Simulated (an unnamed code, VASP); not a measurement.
## ZnO2 in VASP and in the unnamed code

```
Zn O
1.0
     5.02565    0.00000    0.00000
     0.00000    5.02565    0.00000
     0.00000    0.00000    5.02565
Zn O
4 8
Direct
  0.50000 0.50000 0.00000
  0.50000 0.00000 0.50000
  0.00000 0.50000 0.50000
  0.00000 0.00000 0.00000
  0.10831 0.89169 0.39169
  0.89169 0.39169 0.10831
  0.39169 0.10831 0.89169
  0.60831 0.60831 0.60831
  0.89169 0.10831 0.60831
  0.10831 0.60831 0.89169
  0.60831 0.89169 0.10831
  0.39169 0.39169 0.39169
```

Alike in both runs: task single point; functional r2SCAN; k mesh 4 × 4 × 4; occupations gaussian, width 0.1 eV; no spin polarisation.

|  | VASP | unnamed code |
| --- | --- | --- |
| version | VASP 6.6.1 | unnamed code |
| potentials or method | VASP PAW PBE potentials, release 64 (Zn, O) | scalar-relativistic, plane waves, PAW |
| plane-wave cutoff (eV) | 660 | 500 |
| valence electrons in the cell | 96 | 96 |

|  | VASP | unnamed code | unnamed code less VASP |
| --- | --- | --- | --- |
| gap on the k mesh at the Fermi level (eV) | 0.75 | 0.76 | +0.010 |
| least direct gap on the mesh (eV) | 0.78 | 0.79 | +0.007 |
| pressure (GPa) | -15.4 | -15.1 | +0.32 |
| rms of the force components (eV/Å) | 1.329 | 1.331 | +0.0020 |

VASP's potentials were made for PBE, not for r2SCAN. Atom by atom the forces differ by 0.002 eV/Å (rms over components).

How long it took:

|  | VASP | unnamed code |
| --- | --- | --- |
| wall time | not given | 8.4 s |
| run on | 1 core | 2 threads |
| processor | virtual AMD Turin | Arm Neoverse V1 |
| launch command | `mpirun -np 1 vasp_std > vasp.out` | `dft run input.yaml --threads 2 --pin off --max-ram 5120MiB --backend cpu --events-out ev --progress --plain --runs-dir out` |

Each run was timed once on a shared host, so it is rough. A run may also have computed things that aren't shown. The unnamed code was a development build.
